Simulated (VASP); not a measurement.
Write the native input for VASP 6.6.1 that does the following.

```yaml
Task: single point
Functional: PBE
Potentials_or_basis: VASP PAW PBE potentials, release 64 (Eu, O)
Cutoff: 600 eV
k_mesh: 8 × 8 × 6
Occupations: gaussian, width 0.05 eV
Spin: collinear spin, antiferromagnetic start
Starting_moments: "[7.0, -7.0, 0.0, 0.0] μB"
Dipole_correction: no
Further_INCAR_settings: ALGO = Normal; EDIFF = 1e-06; NBANDS = 35
```

The structure of EuO lies in POSCAR:

```
EuO
1.0
    0.0000000000      2.5302957997     -2.5302957997
    0.0000000000      2.5302957997      2.5302957997
    5.0605915994      0.0000000000      0.0000000000
Eu O
2 2
Direct
    0.0000000000      0.0000000000      0.0000000000
    0.5000000000      0.5000000000      0.5000000000
    0.0000000000      1.0000000000      0.5000000000
    0.5000000000      1.5000000000      1.0000000000
```

One way to write it, as run:

INCAR

```
SYSTEM = EuO
  PREC = Accurate
  ENCUT = 600
  EDIFF = 1E-6
  ISMEAR = 0
  SIGMA = 0.05
  LREAL = .FALSE.
  LASPH = .TRUE.
  NELM = 200
  ALGO = Normal
  ISIF = 2
  LWAVE = .FALSE.
  LCHARG = .FALSE.
  ISPIN = 2
  MAGMOM = 7 -7 0 0
  LORBIT = 11
  LMAXMIX = 6
  GGA = PE
  NBANDS = 35
  GGA_COMPAT = .FALSE.
```

KPOINTS

```
Automatic mesh
0
G
  8 8 6
  0 0 0
```

Potentials or basis: VASP PAW PBE potentials, release 64 (Eu, O).

Command:

```bash
$ cat potpaw_PBE.64/Eu/POTCAR potpaw_PBE.64/O/POTCAR > POTCAR
$ mpirun -np 1 vasp_std > vasp.out
```

Results of the run:

```yaml
Pressure: -0.8 GPa
Band_gap_on_the_k_mesh: zero (filled and empty bands overlap)
Net_moment: 0.00 μB per cell
Site_moments: Eu +6.47, -6.47; O +0.04, -0.04 μB
Valence_electrons_inside_the_program's_atomic_spheres: Eu 14.82; O 4.96
```

Caveat: spin-orbit coupling is left out, which moves the levels of the heavy elements; semilocal functionals describe open f shells poorly, which spoils levels, moments and volumes.

Run time: 12 min on 1 thread of Oxide Virtual Turin-like Processor, with other jobs on the host, peak memory 0.37 GiB.
